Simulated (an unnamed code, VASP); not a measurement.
## TiAl3 in VASP and in the unnamed code

The input POSCAR:

```
TiAl3
1.0
    3.8240007095      0.0000000000      0.0000000000
    0.0000000000      3.8240007095      0.0000000000
    0.0000000000      0.0000000000     20.7047876048
Al Ti
9 3
Direct
    0.5000000000      0.0000000000      0.2414900406
    0.0000000000      0.5000000000      0.2414900406
    0.0000000000      0.0000000000      0.3448940244
    0.0000000000      0.5000000000      0.4482980081
    0.5000000000      0.0000000000      0.4482980081
    0.5000000000      0.5000000000      0.5517019919
    0.5000000000      0.0000000000      0.6551059756
    0.0000000000      0.5000000000      0.6551059756
    0.0000000000      0.0000000000      0.7585099594
    0.5000000000      0.5000000000      0.3448940244
    0.0000000000      0.0000000000      0.5517019919
    0.5000000000      0.5000000000      0.7585099594
```

The input INCAR.step1:

```
SYSTEM = TiAl3
PREC = Accurate ; ENCUT = 520
ISMEAR = 0 ; SIGMA = 0.1
LREAL = .False. ; LASPH = .True.
NELM = 100 ; LDIPOL = .True.
IDIPOL = 3 ; DIPOL = 0.5 0.5 0.500
NBANDS = 44 ; GGA = PE
ALGO = Normal ; EDIFF = 1E-4
LWAVE = .True. ; LCHARG = .False.
```

The input INCAR.step2:

```
SYSTEM = TiAl3
PREC = Accurate ; ENCUT = 520
EDIFF = 1E-6 ; ISMEAR = 0
SIGMA = 0.1 ; LREAL = .False.
LASPH = .True. ; NELM = 100
ALGO = Normal ; ISIF = 2
LWAVE = .False. ; LCHARG = .False.
LDIPOL = .True. ; IDIPOL = 3
DIPOL = 0.5 0.5 0.500 ; METAGGA = R2SCAN
LMIXTAU = .True. ; NBANDS = 44
ISTART = 1
```

KPOINTS

```
Automatic mesh
0
Gamma
  9 9 1
  0 0 0
```

Input for the unnamed code:

```yaml
crystal:
  lattice:
    - [3.8240007095, 0.0, 0.0]
    - [0.0, 3.8240007095, 0.0]
    - [0.0, 0.0, 20.7047876048]
  atoms:
    - { symbol: Al, position: [0.5, 0.0, 0.2414900406] }
    - { symbol: Al, position: [0.0, 0.5, 0.2414900406] }
    - { symbol: Ti, position: [0.5, 0.5, 0.3448940244] }
    - { symbol: Al, position: [0.0, 0.0, 0.3448940244] }
    - { symbol: Al, position: [0.0, 0.5, 0.4482980081] }
    - { symbol: Al, position: [0.5, 0.0, 0.4482980081] }
    - { symbol: Ti, position: [0.0, 0.0, 0.5517019919] }
    - { symbol: Al, position: [0.5, 0.5, 0.5517019919] }
    - { symbol: Al, position: [0.5, 0.0, 0.6551059756] }
    - { symbol: Al, position: [0.0, 0.5, 0.6551059756] }
    - { symbol: Ti, position: [0.5, 0.5, 0.7585099594] }
    - { symbol: Al, position: [0.0, 0.0, 0.7585099594] }
basis:
  ecutwfc: 500
kpoints:
  mp_grid: { grid: [9, 9, 1] }
hamiltonian:
  xc: r2scan
scf:
  occupations: { method: gaussian, width: 0.1 }
output:
  forces: true
  stress: true
  eigenvalues: true
efield:
  axis: 3
  dipole_correction: true
  ramp_width: 0.04
```

Alike in both runs: task single point; functional r2SCAN; k mesh 9 × 9 × 1; occupations gaussian, width 0.1 eV; no spin polarisation.

|  | VASP | unnamed code |
| --- | --- | --- |
| version | VASP 6.6.1 | unnamed code |
| potentials or method | VASP PAW PBE potentials, release 64 (Al, Ti_sv) | scalar-relativistic, plane waves, PAW |
| plane-wave cutoff (eV) | 520 | 500 |
| valence electrons in the cell | 63 | 63 |

```tsv
	VASP	unnamed code	unnamed code less VASP
gap on the k mesh at the Fermi level (eV)	none	none	-
rms of the force components (eV/Å)	0.161	0.163	+0.0022
```

VASP's potentials were made for PBE, not for r2SCAN. A gap of «none» marks a metal or a gap that the smearing closes. The unnamed code's warnings: vacuum density over bound.

Run times:

|  | VASP | unnamed code |
| --- | --- | --- |
| wall time | not given | 61 s |
| run on | 1 core | 1 thread |
| processor | Intel Xeon 6975P-C (Granite Rapids) | AMD EPYC 7R43 (Zen 3) |
| launch command | `mpirun -np 1 vasp_std > vasp.out` | `dft run input.yaml --threads 1 --pin off --max-ram 2560MiB --backend cpu --events-out ev --progress --plain --runs-dir out` |

Each run was timed once on a host shared with other jobs, which can slow it. A run may also have computed things that aren't shown. The unnamed code was a development build.
